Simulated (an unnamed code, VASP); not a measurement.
SiS2: VASP beside the unnamed code

```
Si S
1.0
     0.00000    2.94697    2.94697
     2.94697    0.00000    2.94697
     2.94697    2.94697    0.00000
Si S
1 2
Direct
  0.00000 0.00000 0.00000
  0.25000 0.25000 0.25000
  0.75000 0.75000 0.75000
```

Alike in both runs: task single point; functional PBE-based screened hybrid; k mesh 4 × 4 × 4; occupations fermi-dirac, width 0.02 eV; no spin polarisation.

```csv
,VASP,unnamed code
version,VASP 6.6.1,unnamed code
potentials or method,"VASP PAW PBE potentials, release 64 (Si, S)",plane waves
plane-wave cutoff (eV),400,420
valence electrons in the cell,16,16
```

```csv
,VASP,unnamed code,unnamed code less VASP
pressure (GPa),-2.2,-1.7,+0.52
```

VASP's potentials were made for PBE, not for PBE-based screened hybrid. The unnamed code's warnings: filled band counts differ across k points, stress exchange threshold loose, stress scf threshold loose.

The k mesh is coarse, so the values compare programs but aren't converged.

Run times:

- unnamed code: 8.1 s of wall time on 4 threads of an Arm Neoverse N1, started by `dft run input.yaml --threads 4 --pin off --max-ram 3686MiB --backend cpu --events-out ev --progress --plain --runs-dir out`.

Each run was timed once on a shared host, so it is rough. A run may also have computed things that aren't shown. The unnamed code was a development build. These times show the scale of the cost.
